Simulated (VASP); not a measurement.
# NaI (Fm-3m) in VASP: single point with PBE

Aim: the single point of NaI with PBE.

Everything below comes from runs of VASP 6.6.1. Logs are shortened: lines on timing, memory, paths and dates and some standing lists are left out, and cuts for length are marked.

## 1. The cell of the first run

Symmetry: Fm-3m, No. 225, cubic system. Conventional cell: a = 6.350 Å, b = 6.350 Å, c = 6.350 Å, α = 90.00°, β = 90.00°, γ = 90.00°. Na (site symmetry m-3m) has 6 I at 3.17 Å within 4.2 Å. I (site symmetry m-3m) has 6 Na at 3.17 Å within 4.2 Å.

## 2. Single point, PBE (32.00 Å³/atom)

The input, INCAR:

```
SYSTEM = NaI
ALGO = Normal
EDIFF = 1E-6
ENCUT = 500
GGA = PE
GGA_COMPAT = .False.
ISIF = 2
ISMEAR = 0
LASPH = .True.
LCHARG = .False.
LREAL = .False.
LWAVE = .False.
NBANDS = 14
NELM = 120
PREC = Accurate
SIGMA = 0.01
```

The input, KPOINTS:

```
k-points
0
Gamma
  4 4 4
  0 0 0
```

The input, POSCAR:

```
NaI
1.0
    0.0000000000      3.1748782847      3.1748782847
    3.1748782847      0.0000000000      3.1748782847
    3.1748782847      3.1748782847      0.0000000000
Na I
1 1
Direct
    0.0000000000      0.0000000000      0.0000000000
    0.5000000000      0.5000000000      0.5000000000
```

Potentials or basis: VASP PAW PBE potentials, release 64 (Na_pv, I).

Run with:

```bash
cat potpaw_PBE.64/Na_pv/POTCAR potpaw_PBE.64/I/POTCAR > POTCAR
mpirun -np 1 vasp_std > vasp.out
```

OUTCAR:

```text
SYSTEM = NaI
   EDIFF = 1E-6
   ENCUT = 500
   GGA = PE
   ISIF = 2
   ISMEAR = 0
   LASPH = .True.
   LREAL = .False.
   NELM = 120
   PREC = Accurate

 ion  position               nearest neighbor table
   1  0.000  0.000  0.000-   2 3.17   2 3.17   2 3.17   2 3.17   2 3.17   2 3.17
   2  0.500  0.500  0.500-   1 3.17   1 3.17   1 3.17   1 3.17   1 3.17   1 3.17

  LATTYP: Found a face centered cubic cell.
 ALAT       =     6.3497565694

  Lattice vectors:

 A1 = (   0.0000000000,   3.1748782847,   3.1748782847)
 A2 = (   3.1748782847,   0.0000000000,   3.1748782847)
 A3 = (   3.1748782847,   3.1748782847,   0.0000000000)

Analysis of symmetry for initial positions (statically):
=====================================================================
 Subroutine PRICEL returns:
 Original cell was already a primitive cell.

 Routine SETGRP: Setting up the symmetry group for a
 face centered cubic supercell.

 Subroutine GETGRP returns: Found 48 space group operations
 (whereof 48 operations were pure point group operations)
 out of a pool of 48 trial point group operations.

The static configuration has the point symmetry O_h .

Analysis of symmetry for dynamics (positions and initial velocities):
=====================================================================
 Subroutine PRICEL returns:
 Original cell was already a primitive cell.

 Routine SETGRP: Setting up the symmetry group for a
 face centered cubic supercell.

 Subroutine GETGRP returns: Found 48 space group operations
 (whereof 48 operations were pure point group operations)
 out of a pool of 48 trial point group operations.

The dynamic configuration has the point symmetry O_h .

 Subroutine INISYM returns: Found 48 space group operations
 (whereof 48 operations are pure point group operations),
 and found     1 'primitive' translations

----------------------------------------------------------------------------------------

                                     Primitive cell

  volume of cell :      64.0046

  direct lattice vectors                    reciprocal lattice vectors
     0.000000000  3.174878285  3.174878285    -0.157486352  0.157486352  0.157486352
     3.174878285  0.000000000  3.174878285     0.157486352 -0.157486352  0.157486352
     3.174878285  3.174878285  0.000000000     0.157486352  0.157486352 -0.157486352

  length of vectors
     4.489955929  4.489955929  4.489955929     0.272774364  0.272774364  0.272774364

  position of ions in fractional coordinates (direct lattice)
     0.000000000  0.000000000  0.000000000
     0.500000000  0.500000000  0.500000000

  ion indices of the primitive-cell ions
   primitive index   ion index
                 1           1
                 2           2

----------------------------------------------------------------------------------------

 KPOINTS: k-points

Automatic generation of k-mesh.
 Grid dimensions read from file:
 generate k-points for:    4    4    4

 Generating k-lattice:

  Cartesian coordinates                     Fractional coordinates (reciprocal lattice)
    -0.039371588  0.039371588  0.039371588     0.250000000  0.000000000  0.000000000
     0.039371588 -0.039371588  0.039371588     0.000000000  0.250000000  0.000000000
     0.039371588  0.039371588 -0.039371588     0.000000000  0.000000000  0.250000000

  Length of vectors
     0.068193591  0.068193591  0.068193591

  Shift w.r.t. Gamma in fractional coordinates (k-lattice)
     0.000000000  0.000000000  0.000000000

 Subroutine IBZKPT returns following result:
 ===========================================

 Found      8 irreducible k-points:

 Following reciprocal coordinates:
            Coordinates               Weight
  0.000000  0.000000  0.000000      1.000000
  0.250000  0.000000  0.000000      8.000000
  0.500000  0.000000  0.000000      4.000000
  0.250000  0.250000  0.000000      6.000000
  0.500000  0.250000  0.000000     24.000000
 -0.250000  0.250000  0.000000     12.000000
  0.500000  0.500000  0.000000      3.000000
 -0.250000  0.500000  0.250000      6.000000
   k-points           NKPTS =      8   k-points in BZ     NKDIM =      8   number of bands    NBANDS=     14
   number of dos      NEDOS =    301   number of ions     NIONS =      2
   total plane-waves  NPLWV =  46656
   dimension x,y,z NGX =    36 NGY =   36 NGZ =   36
   dimension x,y,z NGXF=    72 NGYF=   72 NGZF=   72
   ions per type =               1   1
   NGX,Y,Z   is equivalent  to a cutoff of  13.33, 13.33, 13.33 a.u.
   NGXF,Y,Z  is equivalent  to a cutoff of  26.66, 26.66, 26.66 a.u.
 SYSTEM =  NaI
   PREC   = accura    normal or accurate (medium, high low for compatibility)
   ISTART =      0    job   : 0-new  1-cont  2-samecut
   ICHARG =      2    charge: 1-file 2-atom 10-const
   ISPIN  =      1    spin polarized calculation?
   LNONCOLLINEAR =      F non collinear calculations
   LSORBIT =      F    spin-orbit coupling
   LASPH  =      T    aspherical Exc in radial PAW
   ENCUT  =  500.0 eV  36.75 Ry    6.06 a.u.   8.19  8.19  8.19*2*pi/ulx,y,z
   NELM   =    120;   NELMIN=  2; NELMDL= -5     # of ELM steps
   EDIFF  = 0.1E-05   stopping-criterion for ELM
   LREAL  =      F    real-space projection
   EDIFFG = 0.1E-04   stopping-criterion for IOM
   NSW    =      0    number of steps for IOM
   IBRION =     -1    ionic relax: 0-MD 1-quasi-New 2-CG
   NFREE  =      0    steps in history (QN), initial steepest desc. (CG)
   ISIF   =      2    stress and relaxation
   ISYM   =      2    0-nonsym 1-usesym 2-fastsym
   POTIM  = 0.5000    time-step for ionic-motion
   TEBEG  =    0.0;   TEEND  =   0.0 temperature during run
   PSTRESS=    0.0 pullay stress
   NELECT =      14.0000    total number of electrons
   NUPDOWN=      -1.0000    fix difference up-down
   EMIN   =  10.00;   EMAX   =-10.00  energy-range for DOS
   EFERMI =   0.00;   METHOD = LEGACY
   ISMEAR =     0;   SIGMA  =   0.01  broadening in eV -4-tet -1-fermi 0-gaus
   EFERMI_NEDOS =   21; number of points for ismear=-14 and -15
   IALGO  =     38    algorithm
   IMIX   =      4    mixing-type and parameters
     AMIX     =   0.40;   BMIX     =  1.00
     AMIX_MAG =   1.60;   BMIX_MAG =  1.00
  volume/ion in A,a.u.               =      32.00       215.96
  Fermi-wavevector in a.u.,A,eV,Ry     =   0.986386  1.864000 13.237900  0.972958
  Thomas-Fermi vector in A             =   2.117763
   LORBIT       =      0    0 simple, 1 ext, 2 COOP (PROOUT), +10 PAW based schemes
   GGA     = PE    functional components
   LHFCALC =     F    Hartree Fock is set to
   AEXX    =    0.0000 exact exchange contribution
   IVDW    =     0    specifies the selected vdW correction
   LEPSILON=     F    determine dielectric tensor
   LRPA    =     F    only Hartree local field effects (RPA)
 non-spin polarized calculation
 Gauss-broadening in eV      SIGMA  =   0.01
  energy-cutoff  :      500.00
  volume of cell :       64.00
 maximum number of plane-waves:      1660
 NGX is ok and might be reduce to    36

 number of electron      14.0000004 magnetization

 Free energy of the ion-electron system (eV)
  ---------------------------------------------------
  ext. energy  EPLUGINS =         0.00000000
  ---------------------------------------------------
  free energy    TOTEN  =        -5.35488025 eV

  energy without entropy =       -5.35488025  energy(sigma->0) =       -5.35488025

 E-fermi :   1.2986     XC(G=0):  -7.9366

 val. band max:        1.2279255508   @ k =   0.0000   0.0000   0.0000
 cond. band min:       5.0275704765   @ k =   0.0000   0.0000   0.0000
 fundamental gap:      3.7996449256
 Fermi energy:         1.2985513322

 k-point     1 :       0.0000    0.0000    0.0000
  band No.  band energies     occupation
      1     -21.1618      2.00000
      2     -21.1618      2.00000
      3     -21.1618      2.00000
      4      -9.9451      2.00000
      5       1.2279      2.00000
      6       1.2279      2.00000
      7       1.2279      2.00000
      8       5.0276      0.00000
      9       9.1508      0.00000
     10       9.1508      0.00000
     11       9.1508      0.00000
     12      11.0661      0.00000
     13      11.0661      0.00000
     14      11.6954      0.00000

 k-point     2 :       0.2500    0.0000    0.0000
  band No.  band energies     occupation
      1     -21.1654      2.00000
      2     -21.1620      2.00000
      3     -21.1620      2.00000
      4      -9.7668      2.00000
      5      -0.1886      2.00000
      6       1.0609      2.00000
      7       1.0609      2.00000
      8       6.2951      0.00000
      9       8.8579      0.00000
     10       9.2351      0.00000
     11       9.2351      0.00000
     12      10.8574      0.00000
     13      10.8574      0.00000
     14      11.8345      0.00000

 k-point     3 :       0.5000    0.0000    0.0000
  band No.  band energies     occupation
      1     -21.1690      2.00000
      2     -21.1622      2.00000
      3     -21.1622      2.00000
      4      -9.5712      2.00000
      5      -1.1667      2.00000
      6       0.9090      2.00000
      7       0.9090      2.00000
      8       6.3316      0.00000
      9       8.7156      0.00000
     10       8.7156      0.00000
     11      10.3866      0.00000
     12      11.6743      0.00000
     13      13.7082      0.00000
     14      13.7082      0.00000
[... 52 lines left out ...]
 k-point     7 :       0.5000    0.5000    0.0000
  band No.  band energies     occupation
      1     -21.1672      2.00000
      2     -21.1641      2.00000
      3     -21.1641      2.00000
      4      -9.4817      2.00000
      5      -0.8692      2.00000
      6       0.4030      2.00000
      7       0.4030      2.00000
      8       5.7590      0.00000
      9       6.6693      0.00000
     10      11.4740      0.00000
     11      12.8796      0.00000
     12      12.8796      0.00000
     13      12.9797      0.00000
     14      14.6930      0.00000

 k-point     8 :      -0.2500    0.5000    0.2500
  band No.  band energies     occupation
      1     -21.1656      2.00000
      2     -21.1656      2.00000
      3     -21.1643      2.00000
      4      -9.4707      2.00000
      5      -0.3308      2.00000
      6      -0.3308      2.00000
      7       0.1915      2.00000
      8       7.1819      0.00000
      9       8.7733      0.00000
     10       8.7733      0.00000
     11       9.2763      0.00000
     12      13.5345      0.00000
     13      13.5345      0.00000
     14      14.2692      0.00000

------------------------ aborting loop because EDIFF is reached ----------------------------------------

  FORCE on cell =-STRESS in cart. coord.  units (eV):
  Direction    XX          YY          ZZ          XY          YZ          ZX
  --------------------------------------------------------------------------------------
  -------------------------------------------------------------------------------------
  Total        0.6509011      0.6509011      0.6509011     -0.0000000     -0.0000000      0.0000000
  in kB       16.2934983     16.2934983     16.2934983     -0.0000000     -0.0000000      0.0000000
  external PRESSURE =      16.2934983 kB  Pullay stress =       0.0000000 kB

 VOLUME and BASIS-vectors are now :
 -----------------------------------------------------------------------------
  energy-cutoff  :      500.00
  volume of cell :       64.00
      direct lattice vectors                 reciprocal lattice vectors
     0.000000000  3.174878285  3.174878285    -0.157486352  0.157486352  0.157486352
     3.174878285  0.000000000  3.174878285     0.157486352 -0.157486352  0.157486352
     3.174878285  3.174878285  0.000000000     0.157486352  0.157486352 -0.157486352

 POSITION                                       TOTAL-FORCE (eV/Angst)
 -----------------------------------------------------------------------------------
      0.00000      0.00000      0.00000         0.000000      0.000000     -0.000000
      3.17488      3.17488      3.17488        -0.000000     -0.000000      0.000000
 -----------------------------------------------------------------------------------
    total drift:                                0.000000      0.000000      0.000000

  FREE ENERGIE OF THE ION-ELECTRON SYSTEM (eV)
  ---------------------------------------------------
  free  energy   TOTEN  =        -5.3548802463 eV

  energy  without entropy=       -5.3548802463  energy(sigma->0) =       -5.35488025
```

Run time: 7.2 s. Hardware: 1 thread of Intel Xeon (Emerald Rapids), shared host; peak memory 0.19 GiB.

Results:

```
Free energy            : -5.3549 eV
Pressure               : 1.6 GPa
Band gap on the k mesh : 3.80 eV
```

Caveat: the k points lie up to 0.43 Å⁻¹ apart; spin-orbit coupling is left out, which moves the levels of the heavy elements.
